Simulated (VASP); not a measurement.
Write the native input for VASP 6.6.1 that does the following.

- Task: electric field gradients
- Functional: LDA
- Potentials or basis: VASP PAW LDA potentials, release 64 (La, Tl_d)
- Cutoff: 520 eV
- k mesh: 8 × 8 × 8
- Occupations: fermi-dirac, width 0.08 eV
- Spin: no spin polarisation
- Dipole correction: no
- Further INCAR settings: ALGO = Normal; EDIFF = 1e-08; NBANDS = 31

The structure of La3Tl lies in POSCAR:

```
La3Tl
1.0
    5.0600000000     -0.0506000000     -0.0506000000
   -0.0506000000      5.0600000000     -0.0506000000
   -0.0506000000     -0.0506000000      5.0600000000
La Tl
3 1
Direct
    0.0000000000      0.5000000000      0.5000000000
    0.5000000000      0.0000000000      0.5000000000
    0.5000000000      0.5000000000      0.0000000000
    0.0000000000      0.0000000000      0.0000000000
```

This cell differs from its parent crystal: equal xy, yz and zx shear strains of -2 %.

These files were run (other wordings do the same):

INCAR

```
  PREC = Accurate
  ENCUT = 520
  EDIFF = 1E-8
  ISMEAR = -1
  SIGMA = 0.08
  LREAL = False
  LASPH = True
  NELM = 60
  ALGO = Normal
  ISIF = 2
  LWAVE = False
  LCHARG = False
  LEFG = True
  NBANDS = 31
```

KPOINTS

```
Automatic mesh
0
Gamma
  8 8 8
```

Potentials or basis: VASP PAW LDA potentials, release 64 (La, Tl_d).

Launch:

```sh
$ cat potpaw_LDA.64/La/POTCAR potpaw_LDA.64/Tl_d/POTCAR > POTCAR
$ mpirun -np 1 vasp_std > vasp.out
```

Results of the run:

```yaml
Pressure: -3.6 GPa
Band_gap_on_the_k_mesh: zero (bands 23 and 24 overlap by 0.98 eV)
Largest_electric_field_gradient_by_atom: La +128.3; Tl -26.3 V/Å²
```

Caveat: the cell differs from its parent crystal (equal xy, yz and zx shear strains of -2 %); the cell stands under tension; without QUAD_EFG the Cq values of the log hold for a quadrupole moment of 1 mb, not for the nuclei; spin-orbit coupling is left out, which moves the levels of the heavy elements.

Wall time 9.5 min on 1 thread of Intel Xeon 8481C (shared host), peak memory 0.39 GiB.
